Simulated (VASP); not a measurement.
# HC12 (a cell with a defect) in VASP: notebook

HC12 (a cell with a defect) is run at these levels: LDA; tasks: single point.

Program: VASP 6.6.1. These are calculated values, not measurements. Logs are shortened: lines on timing, memory, paths and dates and some standing lists are left out, and cuts for length are marked.

### 1 The cell of the first run

The cell holds a defect, 13 atoms: a = 4.325 Å, b = 4.325 Å, c = 4.325 Å, α = 80.41°, β = 70.53°, γ = 60.00°.

### 2 Single point, LDA

Input file INCAR:

```
PREC = Accurate ; ENCUT = 520
EDIFF = 1E-6 ; ISMEAR = 0
SIGMA = 0.05 ; LREAL = F
LASPH = T ; NELM = 60
ALGO = Normal ; ISIF = 2
LWAVE = F ; LCHARG = F
NELECT = 48.0 ; NBANDS = 36
```

Input file KPOINTS:

```
Automatic mesh
0
Gamma
  6 6 6
```

Input file POSCAR:

```
HC12
1.0
    1.7657489870     -3.5314979740     -1.7657489870
    3.5314979740     -1.7657489870      1.7657489870
   -1.7657489870     -3.5314979740      1.7657489870
C H
12 1
Direct
    0.2500000000      1.0000000000      0.2500000000
    0.0833333333      0.3333333333      0.7500000000
    0.9166666667      0.6666666667      0.2500000000
    0.7500000000      1.0000000000      0.7500000000
    0.5833333333      0.3333333333      0.2500000000
    0.4166666667      0.6666666667      0.7500000000
    0.9583333333      0.3333333333      0.1250000000
    0.7916666667      0.6666666667      0.6250000000
    0.6250000000      1.0000000000      0.1250000000
    0.4583333333      0.3333333333      0.6250000000
    0.2916666667      0.6666666667      0.1250000000
    0.1250000000      1.0000000000      0.6250000000
    1.3472222222      0.4722222222      0.3750000000
```

Potentials or basis: VASP PAW LDA potentials, release 64 (C, H).

The run is started by

```console
cat potpaw_LDA.64/C/POTCAR potpaw_LDA.64/H/POTCAR > POTCAR
mpirun -np 1 vasp_std > vasp.out
```

OUTCAR:

```text
PREC = Accurate
   ENCUT = 520
   EDIFF = 1E-6
   ISMEAR = 0
   LREAL = F
   LASPH = T
   NELM = 60
   ISIF = 2
   NELECT = 48.0

 ion  position               nearest neighbor table
   1  0.250  0.000  0.250-  11 1.53   9 1.53   7 1.53  12 1.53
   2  0.083  0.333  0.750-  12 1.53   8 1.53  10 1.53   7 1.53
   3  0.917  0.667  0.250-   8 1.53   9 1.53  11 1.53   7 1.53
   4  0.750  0.000  0.750-   8 1.53   9 1.53  10 1.53  12 1.53
   5  0.583  0.333  0.250-  13 0.91   9 1.53  10 1.53  11 1.53   7 1.53
   6  0.417  0.667  0.750-   8 1.53  11 1.53  12 1.53  10 1.53
   7  0.958  0.333  0.125-   1 1.53   2 1.53   5 1.53   3 1.53
   8  0.792  0.667  0.625-   4 1.53   3 1.53   2 1.53   6 1.53
   9  0.625  0.000  0.125-   5 1.53   3 1.53   4 1.53   1 1.53
  10  0.458  0.333  0.625-  13 1.27   4 1.53   5 1.53   2 1.53   6 1.53
  11  0.292  0.667  0.125-  13 1.27   1 1.53   5 1.53   6 1.53   3 1.53
  12  0.125  0.000  0.625-   2 1.53   1 1.53   4 1.53   6 1.53
  13  0.347  0.472  0.375-   5 0.91  10 1.27  11 1.27

  LATTYP: Found a base centered monoclinic cell.
 ALAT       =     4.3251840320
 B/A-ratio  =     1.7320508076
 C/A-ratio  =     1.0000000000
 COS(beta)  =    -0.3333333333

  Lattice vectors:

 A1 = (   1.7657489870,   1.7657489870,   3.5314979740)
 A2 = (  -3.5314979740,   1.7657489870,  -1.7657489870)
 A3 = (  -1.7657489870,  -3.5314979740,   1.7657489870)

Analysis of symmetry for initial positions (statically):
=====================================================================
 Subroutine PRICEL returns:
 Original cell was already a primitive cell.

 Routine SETGRP: Setting up the symmetry group for a
 base centered monoclinic supercell.

 Subroutine GETGRP returns: Found  1 space group operations
 (whereof  1 operations were pure point group operations)
 out of a pool of  4 trial point group operations.

The static configuration has the point symmetry C_1 .

Analysis of symmetry for dynamics (positions and initial velocities):
=====================================================================
 Subroutine PRICEL returns:
 Original cell was already a primitive cell.

 Routine SETGRP: Setting up the symmetry group for a
 base centered monoclinic supercell.

 Subroutine GETGRP returns: Found  1 space group operations
 (whereof  1 operations were pure point group operations)
 out of a pool of  4 trial point group operations.

The dynamic configuration has the point symmetry C_1 .

 Subroutine INISYM returns: Found  1 space group operations
 (whereof  1 operations are pure point group operations),
 and found     1 'primitive' translations

----------------------------------------------------------------------------------------

                                     Primitive cell

  volume of cell :      66.0645

  direct lattice vectors                    reciprocal lattice vectors
     1.765748987 -3.531497974 -1.765748987     0.047194326 -0.141582978 -0.235971630
     3.531497974 -1.765748987  1.765748987     0.188777304  0.000000000  0.188777304
    -1.765748987 -3.531497974  1.765748987    -0.141582978 -0.141582978  0.141582978

  length of vectors
     4.325184032  4.325184032  4.325184032     0.279205398  0.266971424  0.245228911

  position of ions in fractional coordinates (direct lattice)
     0.250000000  0.000000000  0.250000000
     0.083333333  0.333333333  0.750000000
     0.916666667  0.666666667  0.250000000
     0.750000000  0.000000000  0.750000000
     0.583333333  0.333333333  0.250000000
     0.416666667  0.666666667  0.750000000
     0.958333333  0.333333333  0.125000000
     0.791666667  0.666666667  0.625000000
     0.625000000  0.000000000  0.125000000
     0.458333333  0.333333333  0.625000000
     0.291666667  0.666666667  0.125000000
     0.125000000  0.000000000  0.625000000
     0.347222222  0.472222222  0.375000000

  ion indices of the primitive-cell ions
   primitive index   ion index
                 1           1
                 2           2
                 3           3
                 4           4
                 5           5
                 6           6
                 7           7
                 8           8
                 9           9
                10          10
                11          11
                12          12
                13          13

----------------------------------------------------------------------------------------

 KPOINTS: Automatic mesh

Automatic generation of k-mesh.
 Grid dimensions read from file:
 generate k-points for:    6    6    6

 Generating k-lattice:

  Cartesian coordinates                     Fractional coordinates (reciprocal lattice)
     0.007865721 -0.023597163 -0.039328605     0.166666667 -0.000000000 -0.000000000
     0.031462884  0.000000000  0.031462884     0.000000000  0.166666667  0.000000000
    -0.023597163 -0.023597163  0.023597163     0.000000000  0.000000000  0.166666667

  Length of vectors
     0.046534233  0.044495237  0.040871485

  Shift w.r.t. Gamma in fractional coordinates (k-lattice)
     0.000000000  0.000000000  0.000000000

 Subroutine IBZKPT returns following result:
 ===========================================

 Found    112 irreducible k-points:

 Following reciprocal coordinates:
            Coordinates               Weight
  0.000000  0.000000  0.000000      1.000000
  0.166667  0.000000  0.000000      2.000000
 -0.166667 -0.166667 -0.000000      2.000000
  0.333333 -0.000000  0.000000      2.000000
 -0.333333 -0.333333 -0.000000      2.000000
  0.500000 -0.000000  0.000000      1.000000
[... 16 lines left out ...]
 -0.166667 -0.166667 -0.166667      2.000000
  0.333333 -0.000000  0.166667      2.000000
 [... further k-points ...]
   k-points           NKPTS =    112   k-points in BZ     NKDIM =    112   number of bands    NBANDS=     36
   number of dos      NEDOS =    301   number of ions     NIONS =     13
   total plane-waves  NPLWV =  32768
   dimension x,y,z NGX =    32 NGY =   32 NGZ =   32
   dimension x,y,z NGXF=    64 NGYF=   64 NGZF=   64
   ions per type =              12   1
   NGX,Y,Z   is equivalent  to a cutoff of  12.30, 12.30, 12.30 a.u.
   NGXF,Y,Z  is equivalent  to a cutoff of  24.60, 24.60, 24.60 a.u.
 SYSTEM =  unknown system
   PREC   = accura    normal or accurate (medium, high low for compatibility)
   ISTART =      0    job   : 0-new  1-cont  2-samecut
   ICHARG =      2    charge: 1-file 2-atom 10-const
   ISPIN  =      1    spin polarized calculation?
   LNONCOLLINEAR =      F non collinear calculations
   LSORBIT =      F    spin-orbit coupling
   LASPH  =      T    aspherical Exc in radial PAW
   ENCUT  =  520.0 eV  38.22 Ry    6.18 a.u.   8.04  8.04  8.04*2*pi/ulx,y,z
   NELM   =     60;   NELMIN=  2; NELMDL= -5     # of ELM steps
   EDIFF  = 0.1E-05   stopping-criterion for ELM
   LREAL  =      F    real-space projection
   EDIFFG = 0.1E-04   stopping-criterion for IOM
   NSW    =      0    number of steps for IOM
   IBRION =     -1    ionic relax: 0-MD 1-quasi-New 2-CG
   NFREE  =      0    steps in history (QN), initial steepest desc. (CG)
   ISIF   =      2    stress and relaxation
   ISYM   =      2    0-nonsym 1-usesym 2-fastsym
   POTIM  = 0.5000    time-step for ionic-motion
   TEBEG  =    0.0;   TEEND  =   0.0 temperature during run
   PSTRESS=    0.0 pullay stress
   NELECT =      48.0000    total number of electrons
   NUPDOWN=      -1.0000    fix difference up-down
   EMIN   =  10.00;   EMAX   =-10.00  energy-range for DOS
   EFERMI =   0.00;   METHOD = LEGACY
   ISMEAR =     0;   SIGMA  =   0.05  broadening in eV -4-tet -1-fermi 0-gaus
   EFERMI_NEDOS =   21; number of points for ismear=-14 and -15
   IALGO  =     38    algorithm
   IMIX   =      4    mixing-type and parameters
     AMIX     =   0.40;   BMIX     =  1.00
     AMIX_MAG =   1.60;   BMIX_MAG =  1.00
  volume/ion in A,a.u.               =       5.08        34.29
  Fermi-wavevector in a.u.,A,eV,Ry     =   1.471745  2.781195 29.470667  2.166033
  Thomas-Fermi vector in A             =   2.586844
   LORBIT       =      0    0 simple, 1 ext, 2 COOP (PROOUT), +10 PAW based schemes
   GGA     = CA    functional components
   LHFCALC =     F    Hartree Fock is set to
   AEXX    =    0.0000 exact exchange contribution
   IVDW    =     0    specifies the selected vdW correction
   LEPSILON=     F    determine dielectric tensor
   LRPA    =     F    only Hartree local field effects (RPA)
 non-spin polarized calculation
 Gauss-broadening in eV      SIGMA  =   0.05
  energy-cutoff  :      520.00
  volume of cell :       66.06
 maximum number of plane-waves:      1807
   NGX = 17   NGY = 17   NGZ = 17

 number of electron      47.9999999 magnetization

 Free energy of the ion-electron system (eV)
  ---------------------------------------------------
  ext. energy  EPLUGINS =         0.00000000
  ---------------------------------------------------
  free energy    TOTEN  =      -130.41751440 eV

  energy without entropy =     -130.41751440  energy(sigma->0) =     -130.41751440

 E-fermi :  10.5547     XC(G=0): -13.6410

 val. band max:       10.3309843952   @ k =   0.0000   0.0000   0.0000
 cond. band min:      13.7068997458   @ k =  -0.3333   0.3333   0.3333
 fundamental gap:      3.3759153506
 Fermi energy:        10.5547382622

 k-point     1 :       0.0000    0.0000    0.0000
  band No.  band energies     occupation
      1     -12.4039      2.00000
      2      -7.3730      2.00000
      3      -5.3500      2.00000
      4      -3.9100      2.00000
      5      -3.5106      2.00000
      6      -3.3840      2.00000
[... 28 lines left out ...]
     35      19.8474      0.00000
     36      20.7131      0.00000
[... 866 lines left out ...]
      6      -4.4605      2.00000
[... 28 lines left out ...]
     35      19.8123      0.00000
     36      20.7536      0.00000

 [... further k-points ...]

------------------------ aborting loop because EDIFF is reached ----------------------------------------

  FORCE on cell =-STRESS in cart. coord.  units (eV):
  Direction    XX          YY          ZZ          XY          YZ          ZX
  --------------------------------------------------------------------------------------
  -------------------------------------------------------------------------------------
  Total       -6.9937473     -7.0080492      0.5870319      2.6875912      1.8020523     -1.8031769
  in kB     -169.6103589   -169.9572062     14.2365290     65.1786940     43.7028573    -43.7301295
  external PRESSURE =    -108.4436787 kB  Pullay stress =       0.0000000 kB

 VOLUME and BASIS-vectors are now :
 -----------------------------------------------------------------------------
  energy-cutoff  :      520.00
  volume of cell :       66.06
      direct lattice vectors                 reciprocal lattice vectors
     1.765748987 -3.531497974 -1.765748987     0.047194326 -0.141582978 -0.235971630
     3.531497974 -1.765748987  1.765748987     0.188777304  0.000000000  0.188777304
    -1.765748987 -3.531497974  1.765748987    -0.141582978 -0.141582978  0.141582978

 POSITION                                       TOTAL-FORCE (eV/Angst)
 -----------------------------------------------------------------------------------
      0.00000     -1.76575      0.00000        -0.163409     -0.200241      0.094874
     -0.00000     -3.53150      1.76575        -0.646476      0.399030      0.406816
      3.53150     -5.29725     -0.00000        -0.109245      0.423731      0.432497
      0.00000     -5.29725      0.00000         0.211206      0.094689     -0.421197
      1.76575     -3.53150      0.00000         1.845397     -1.847821    -15.043864
      1.76575     -5.29725      1.76575         0.138209     -0.176695     -0.501361
      2.64862     -4.41437     -0.88287         0.537364     -0.397975      0.127277
      2.64862     -6.18012      0.88287        -0.137770     -0.020230      0.351821
      0.88287     -2.64862     -0.88287         0.029294      0.451852      0.046359
      0.88287     -4.41437      0.88287        -2.675924     -3.302921      1.246826
      2.64862     -2.64862      0.88287         3.156942      2.699859      1.025950
     -0.88287     -2.64862      0.88287        -0.111801     -0.142342      0.298909
      1.61860     -3.38435      0.88287        -2.073788      2.019064     11.935092
 -----------------------------------------------------------------------------------
    total drift:                               -0.000007      0.000069     -0.000070

  FREE ENERGIE OF THE ION-ELECTRON SYSTEM (eV)
  ---------------------------------------------------
  free  energy   TOTEN  =      -130.4175144040 eV

  energy  without entropy=     -130.4175144040  energy(sigma->0) =     -130.41751440
```

Wall time 83 s (1 thread of Intel Xeon 6975P-C (Granite Rapids), shared host); peak memory 0.27 GiB.

What came out:

```
Free energy   : -130.4175 eV
Largest force : 15.269 eV/Å
```

Forces in eV/Å, atoms in the order of the input:
```
C    -0.163  -0.200   0.095
C    -0.646   0.399   0.407
C    -0.109   0.424   0.432
C     0.211   0.095  -0.421
C     1.845  -1.848 -15.044
C     0.138  -0.177  -0.501
C     0.537  -0.398   0.127
C    -0.138  -0.020   0.352
C     0.029   0.452   0.046
C    -2.676  -3.303   1.247
C     3.157   2.700   1.026
C    -0.112  -0.142   0.299
H    -2.074   2.019  11.935
```

Caveat: the cell carries a net charge on a neutralising background, which shifts energy and pressure; the cell is charged against a uniform background, so pressure and absolute levels hang on convention.

(Part 1 of 4 ends here.)
